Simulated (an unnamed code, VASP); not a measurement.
Ge: VASP beside the unnamed code

File INCAR:

```
SYSTEM = Ge
PREC = Accurate
ENCUT = 520
EDIFF = 1E-6
ISMEAR = -1
SIGMA = 0.1
LREAL = .FALSE.
LASPH = .TRUE.
NELM = 60
ALGO = Normal
ISIF = 2
LWAVE = .FALSE.
LCHARG = .TRUE.
GGA = CA
LELF = .TRUE.
LVHAR = .TRUE.
NBANDS = 13
```

The input KPOINTS:

```
regular mesh
0
G
  13 13 13
  0 0 0
```

The input POSCAR:

```
Ge
1.0
    2.6466420240      0.0000000000      0.0000000000
    0.0000000000      2.6466420240      0.0000000000
    0.0000000000      0.0000000000      2.6466420240
Ge
1
Direct
    0.0000000000      0.0000000000      0.0000000000
```

Input for the unnamed code:

```yaml
crystal:
  lattice:
    - [2.646642024, 0.0, 0.0]
    - [0.0, 2.646642024, 0.0]
    - [0.0, 0.0, 2.646642024]
  atoms:
    - { symbol: Ge, position: [0.0, 0.0, 0.0] }
hamiltonian:
  xc: lda
  pseudopotentials:
    kind: paw
    paw:
      Ge: "pseudopotentials/Ge.paw"
basis:
  ecutwfc: 420
  fft_grid_basis: typed
kpoints:
  mp_grid: { grid: [13, 13, 13], shift: [0, 0, 0] }
magnetization:
  spin_polarized: false
scf:
  occupations: { method: fermi_dirac, width: 0.1 }
  lower_state_search: "off"
output:
  stress: true
```

Alike in both runs: task single point; functional LDA; k mesh 13 × 13 × 13; occupations fermi-dirac, width 0.1 eV; no spin polarisation.

|  | VASP | unnamed code |
| --- | --- | --- |
| version | VASP 6.6.1 | unnamed code |
| potentials or method | VASP PAW LDA potentials, release 64 (Ge_d), cutoff 520 eV | plane waves (420 eV) with PAW, scalar-relativistic |
| valence electrons in the cell | 14 | 14 |

|  | VASP | unnamed code | unnamed code less VASP |
| --- | --- | --- | --- |
| pressure (GPa) | 0.0 | 0.0 | -0.07 |

LDA's correlation is that of Perdew and Zunger in VASP and of Perdew and Wang (1992) in the unnamed code.

Time and hardware:

|  | VASP | unnamed code |
| --- | --- | --- |
| wall time | not given | 0.67 s |
| run on | 1 core | 2 threads |
| processor | Intel Xeon 6975P-C | Arm Neoverse V1 |
| launch command | `mpirun -np 1 vasp_std > vasp.out` | `dft run input.yaml --threads 2 --pin off --max-ram 5120MiB --backend cpu --events-out ev --progress --plain --runs-dir out` |

Each run was timed once on a host shared with other jobs, which can slow it. A run may also have computed things that aren't shown. The unnamed code was a development build.
